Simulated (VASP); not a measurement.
# GaN (R3m) in VASP: a series of runs

The runs below take GaN through single point, with r2SCAN.

Everything below comes from runs of VASP 6.6.1. Logs are shortened: lines on timing, memory, paths and dates and some standing lists are left out, and cuts for length are marked.

**1. The cell of the first run**

It takes space group R3m (No. 160, trigonal). The conventional cell has a = 2.993 Å, b = 2.993 Å, c = 8.797 Å, α = 90.00°, β = 90.00°, γ = 120.00°. Within 2.5 Å of Ga (site symmetry 3m) lie 4 N at 1.88 to 2.20 Å. N (site symmetry 3m) has 4 Ga at 1.88 to 2.20 Å within 2.5 Å.

**2. Single point, r2SCAN**

File POSCAR:

```
GaN
1.0
    0.2821774033      2.3985079280      2.3985079280
    2.3985079280      0.2821774033      2.3985079280
    2.3985079280      2.3985079280      0.2821774033
Ga N
1 1
Direct
    0.0000000000      0.0000000000      0.0000000000
    0.7500000000      0.7500000000      0.7500000000
```

File INCAR.step1:

```
SYSTEM = GaN
PREC     = Accurate       ! precision mode
ENCUT    = 520            ! plane-wave cutoff, eV
ISMEAR   = 0              ! smearing method
SIGMA    = 0.05           ! smearing width, eV
LREAL    = .FALSE.        ! projectors in reciprocal space
LASPH    = .TRUE.         ! aspherical terms in the spheres
NELM     = 100            ! most SCF steps
NBANDS   = 16             ! bands
GGA      = PE             ! functional
ALGO     = Normal         ! electronic algorithm
EDIFF    = 1E-4           ! SCF threshold, eV
LWAVE    = .TRUE.         ! write WAVECAR
LCHARG   = .FALSE.        ! write CHGCAR
```

File INCAR.step2:

```
SYSTEM = GaN
PREC     = Accurate       ! precision mode
ENCUT    = 520            ! plane-wave cutoff, eV
EDIFF    = 1E-6           ! SCF threshold, eV
ISMEAR   = 0              ! smearing method
SIGMA    = 0.05           ! smearing width, eV
LREAL    = .FALSE.        ! projectors in reciprocal space
LASPH    = .TRUE.         ! aspherical terms in the spheres
NELM     = 100            ! most SCF steps
ALGO     = Normal         ! electronic algorithm
ISIF     = 2              ! what is computed and relaxed
LWAVE    = .FALSE.        ! write WAVECAR
LCHARG   = .FALSE.        ! write CHGCAR
METAGGA  = R2SCAN         ! meta-GGA
LMIXTAU  = .TRUE.       
NBANDS   = 16             ! bands
ISTART   = 1
```

File KPOINTS:

```
Automatic mesh
0
G
  12 12 12
  0 0 0
```

Potentials or basis: VASP PAW PBE potentials, release 64 (Ga_d, N).

Started as:

```console
$ cat potpaw_PBE.64/Ga_d/POTCAR potpaw_PBE.64/N/POTCAR > POTCAR
$ cp INCAR.step1 INCAR
$ mpirun -np 1 vasp_std > vasp.out
$ cp INCAR.step2 INCAR
$ mpirun -np 1 vasp_std > vasp.out
```

OUTCAR:

```text
SYSTEM = GaN
   PREC = Accurate
   ENCUT = 520
   EDIFF = 1E-6
   ISMEAR = 0
   LREAL = .FALSE.
   LASPH = .TRUE.
   NELM = 100
   ISIF = 2
   METAGGA = R2SCAN
   ISTART = 1

 ion  position               nearest neighbor table
   1  0.000  0.000  0.000-   2 1.88   2 1.88   2 1.88   2 2.20
   2  0.750  0.750  0.750-   1 1.88   1 1.88   1 1.88   1 2.20

  LATTYP: Found a trigonal (rhomboedric) cell.
 ALAT       =     3.4037192376
 COS(alpha) =     0.6134020619

  Lattice vectors:

 A1 = (   0.2821774033,   2.3985079280,   2.3985079280)
 A2 = (   2.3985079280,   0.2821774033,   2.3985079280)
 A3 = (   2.3985079280,   2.3985079280,   0.2821774033)

Analysis of symmetry for initial positions (statically):
=====================================================================
 Subroutine PRICEL returns:
 Original cell was already a primitive cell.

 Routine SETGRP: Setting up the symmetry group for a
 trigonal (rhombohedral) supercell.

 Subroutine GETGRP returns: Found  6 space group operations
 (whereof  6 operations were pure point group operations)
 out of a pool of 12 trial point group operations.

The static configuration has the point symmetry C_3v.

Analysis of symmetry for dynamics (positions and initial velocities):
=====================================================================
 Subroutine PRICEL returns:
 Original cell was already a primitive cell.

 Routine SETGRP: Setting up the symmetry group for a
 trigonal (rhombohedral) supercell.

 Subroutine GETGRP returns: Found  6 space group operations
 (whereof  6 operations were pure point group operations)
 out of a pool of 12 trial point group operations.

The dynamic configuration has the point symmetry C_3v.

 Subroutine INISYM returns: Found  6 space group operations
 (whereof  6 operations are pure point group operations),
 and found     1 'primitive' translations

----------------------------------------------------------------------------------------

                                     Primitive cell

  volume of cell :      22.7490

  direct lattice vectors                    reciprocal lattice vectors
     0.282177403  2.398507928  2.398507928    -0.249383436  0.223132548  0.223132548
     2.398507928  0.282177403  2.398507928     0.223132548 -0.249383436  0.223132548
     2.398507928  2.398507928  0.282177403     0.223132548  0.223132548 -0.249383436

  length of vectors
     3.403719238  3.403719238  3.403719238     0.402204383  0.402204383  0.402204383

  position of ions in fractional coordinates (direct lattice)
     0.000000000  0.000000000  0.000000000
     0.750000000  0.750000000  0.750000000

  ion indices of the primitive-cell ions
   primitive index   ion index
                 1           1
                 2           2

----------------------------------------------------------------------------------------

 KPOINTS: Automatic mesh

Automatic generation of k-mesh.
 Grid dimensions read from file:
 generate k-points for:   12   12   12

 Generating k-lattice:

  Cartesian coordinates                     Fractional coordinates (reciprocal lattice)
    -0.020781953  0.018594379  0.018594379     0.083333333 -0.000000000 -0.000000000
     0.018594379 -0.020781953  0.018594379    -0.000000000  0.083333333 -0.000000000
     0.018594379  0.018594379 -0.020781953    -0.000000000 -0.000000000  0.083333333

  Length of vectors
     0.033517032  0.033517032  0.033517032

  Shift w.r.t. Gamma in fractional coordinates (k-lattice)
     0.000000000  0.000000000  0.000000000

 Subroutine IBZKPT returns following result:
 ===========================================

 Found    189 irreducible k-points:

 Following reciprocal coordinates:
            Coordinates               Weight
  0.000000  0.000000  0.000000      1.000000
  0.083333  0.000000 -0.000000      6.000000
  0.166667  0.000000 -0.000000      6.000000
  0.250000 -0.000000 -0.000000      6.000000
  0.333333  0.000000 -0.000000      6.000000
  0.416667  0.000000 -0.000000      6.000000
[... 16 lines left out ...]
  0.500000  0.166667 -0.000000     12.000000
 -0.416667  0.166667  0.000000     12.000000
 [... further k-points ...]
   k-points           NKPTS =    189   k-points in BZ     NKDIM =    189   number of bands    NBANDS=     16
   number of dos      NEDOS =    301   number of ions     NIONS =      2
   total plane-waves  NPLWV =  21952
   dimension x,y,z NGX =    28 NGY =   28 NGZ =   28
   dimension x,y,z NGXF=    56 NGYF=   56 NGZF=   56
   ions per type =               1   1
   NGX,Y,Z   is equivalent  to a cutoff of  13.68, 13.68, 13.68 a.u.
   NGXF,Y,Z  is equivalent  to a cutoff of  27.35, 27.35, 27.35 a.u.
 SYSTEM =  GaN
   PREC   = accura    normal or accurate (medium, high low for compatibility)
   ISTART =      1    job   : 0-new  1-cont  2-samecut
   ICHARG =      0    charge: 1-file 2-atom 10-const
   ISPIN  =      1    spin polarized calculation?
   LNONCOLLINEAR =      F non collinear calculations
   LSORBIT =      F    spin-orbit coupling
   LASPH  =      T    aspherical Exc in radial PAW
   ENCUT  =  520.0 eV  38.22 Ry    6.18 a.u.   6.33  6.33  6.33*2*pi/ulx,y,z
   NELM   =    100;   NELMIN=  2; NELMDL=  0     # of ELM steps
   EDIFF  = 0.1E-05   stopping-criterion for ELM
   LREAL  =      F    real-space projection
   EDIFFG = 0.1E-04   stopping-criterion for IOM
   NSW    =      0    number of steps for IOM
   IBRION =     -1    ionic relax: 0-MD 1-quasi-New 2-CG
   NFREE  =      0    steps in history (QN), initial steepest desc. (CG)
   ISIF   =      2    stress and relaxation
   ISYM   =      2    0-nonsym 1-usesym 2-fastsym
   POTIM  = 0.5000    time-step for ionic-motion
   TEBEG  =    0.0;   TEEND  =   0.0 temperature during run
   PSTRESS=    0.0 pullay stress
   NELECT =      18.0000    total number of electrons
   NUPDOWN=      -1.0000    fix difference up-down
   EMIN   =  10.00;   EMAX   =-10.00  energy-range for DOS
   EFERMI =   0.00;   METHOD = LEGACY
   ISMEAR =     0;   SIGMA  =   0.05  broadening in eV -4-tet -1-fermi 0-gaus
   EFERMI_NEDOS =   21; number of points for ismear=-14 and -15
   IALGO  =     38    algorithm
   IMIX   =      4    mixing-type and parameters
     AMIX     =   0.40;   BMIX     =  1.00
     AMIX_MAG =   1.60;   BMIX_MAG =  1.00
  volume/ion in A,a.u.               =      11.37        76.76
  Fermi-wavevector in a.u.,A,eV,Ry     =   1.514183  2.861391 31.194768  2.292751
  Thomas-Fermi vector in A             =   2.623875
   LORBIT       =      0    0 simple, 1 ext, 2 COOP (PROOUT), +10 PAW based schemes
   METAGGA = R2SCAN    functional components
   LHFCALC =     F    Hartree Fock is set to
   AEXX    =    0.0000 exact exchange contribution
   IVDW    =     0    specifies the selected vdW correction
   LEPSILON=     F    determine dielectric tensor
   LRPA    =     F    only Hartree local field effects (RPA)
 non-spin polarized calculation
 Gauss-broadening in eV      SIGMA  =   0.05
  energy-cutoff  :      520.00
  volume of cell :       22.75
 maximum number of plane-waves:       629
 NGX is ok and might be reduce to    28
   NGX = 13   NGY = 13   NGZ = 13

 number of electron      18.0000000 magnetization

 Free energy of the ion-electron system (eV)
  ---------------------------------------------------
  ext. energy  EPLUGINS =         0.00000000
  ---------------------------------------------------
  free energy    TOTEN  =       -21.32098127 eV

  energy without entropy =      -21.32098127  energy(sigma->0) =      -21.32098127

 E-fermi :   5.6740     XC(G=0): -12.6513

 val. band max:        5.4479701229   @ k =   0.0000   0.0000   0.0000
 cond. band min:       6.2954112472   @ k =   0.0000   0.0000   0.0000
 fundamental gap:      0.8474411242
 Fermi energy:         5.6740234345

 k-point     1 :       0.0000    0.0000    0.0000
  band No.  band energies     occupation
      1     -11.8774      2.00000
      2      -8.8553      2.00000
      3      -8.8553      2.00000
      4      -8.7692      2.00000
      5      -8.4616      2.00000
      6      -8.4616      2.00000
[... 8 lines left out ...]
     15      25.7001      0.00000
     16      25.7401      0.00000

 k-point     2 :       0.0833    0.0000   -0.0000
  band No.  band energies     occupation
      1     -11.7898      2.00000
      2      -8.8430      2.00000
      3      -8.8389      2.00000
      4      -8.7443      2.00000
      5      -8.4652      2.00000
      6      -8.4620      2.00000
[... 8 lines left out ...]
     15      24.5357      0.00000
     16      24.5975      0.00000

 k-point     3 :       0.1667    0.0000   -0.0000
  band No.  band energies     occupation
      1     -11.5551      2.00000
      2      -8.8006      2.00000
      3      -8.7969      2.00000
      4      -8.6598      2.00000
      5      -8.4665      2.00000
      6      -8.4597      2.00000
[... 8 lines left out ...]
     15      23.1034      0.00000
     16      24.0248      0.00000

 k-point     4 :       0.2500   -0.0000   -0.0000
  band No.  band energies     occupation
      1     -11.2579      2.00000
      2      -8.7522      2.00000
      3      -8.7491      2.00000
      4      -8.5268      2.00000
      5      -8.4453      2.00000
      6      -8.3623      2.00000
[... 8 lines left out ...]
     15      22.2478      0.00000
     16      24.5357      0.00000
[... 324 lines left out ...]
 k-point    22 :       0.4167    0.1667   -0.0000
  band No.  band energies     occupation
      1     -10.8760      2.00000
      2      -8.7280      2.00000
      3      -8.6535      2.00000
      4      -8.5362      2.00000
      5      -8.4113      2.00000
      6      -7.5502      2.00000
[... 8 lines left out ...]
     15      24.9131      0.00000
     16      26.3076      0.00000

 k-point    23 :       0.5000    0.1667   -0.0000
  band No.  band energies     occupation
      1     -10.7846      2.00000
      2      -8.7230      2.00000
      3      -8.6580      2.00000
      4      -8.4857      2.00000
      5      -8.4082      2.00000
      6      -7.0094      2.00000
[... 8 lines left out ...]
     15      24.7026      0.00000
     16      26.2425      0.00000

 k-point    24 :      -0.4167    0.1667    0.0000
  band No.  band energies     occupation
      1     -10.7656      2.00000
      2      -8.7184      2.00000
      3      -8.6651      2.00000
      4      -8.4573      2.00000
      5      -8.4219      2.00000
      6      -6.8375      2.00000
[... 8 lines left out ...]
     15      24.0560      0.00000
     16      27.0658      0.00000

 [... further k-points ...]
[... 5 lines left out ...]
  --------------------------------------------------------------------------------------
  -------------------------------------------------------------------------------------
  Total        1.3866546      1.3866546      1.3866546     -2.9944503     -2.9944503     -2.9944503
  in kB       97.6600937     97.6600937     97.6600937   -210.8948469   -210.8948469   -210.8948469
  external PRESSURE =      97.6600937 kB  Pullay stress =       0.0000000 kB

 VOLUME and BASIS-vectors are now :
 -----------------------------------------------------------------------------
  energy-cutoff  :      520.00
  volume of cell :       22.75
      direct lattice vectors                 reciprocal lattice vectors
     0.282177403  2.398507928  2.398507928    -0.249383436  0.223132548  0.223132548
     2.398507928  0.282177403  2.398507928     0.223132548 -0.249383436  0.223132548
     2.398507928  2.398507928  0.282177403     0.223132548  0.223132548 -0.249383436

 POSITION                                       TOTAL-FORCE (eV/Angst)
 -----------------------------------------------------------------------------------
      0.00000      0.00000      0.00000        -0.387280     -0.387280     -0.387280
      3.80939      3.80939      3.80939         0.387280      0.387280      0.387280
 -----------------------------------------------------------------------------------
    total drift:                                0.004928      0.004928      0.004928

  FREE ENERGIE OF THE ION-ELECTRON SYSTEM (eV)
  ---------------------------------------------------
  free  energy   TOTEN  =       -21.3209812663 eV

  energy  without entropy=      -21.3209812663  energy(sigma->0) =      -21.32098127
```

It took 3.4 min on 1 thread of Intel Xeon Platinum 8488C (Sapphire Rapids), shared host; peak memory 0.21 GiB.

Results:

```yaml
Free_energy: -21.3210 eV
Pressure: 9.8 GPa
Largest_force: 0.671 eV/Å
Band_gap_on_the_k_mesh: 0.85 eV, direct
```

Forces on the atoms (eV/Å):
```
Ga  -0.387 -0.387 -0.387
N    0.387  0.387  0.387
```

Caveat: the PAW data sets were made with another functional, which shifts forces and pressure a little.

[end of part 1 of 2]
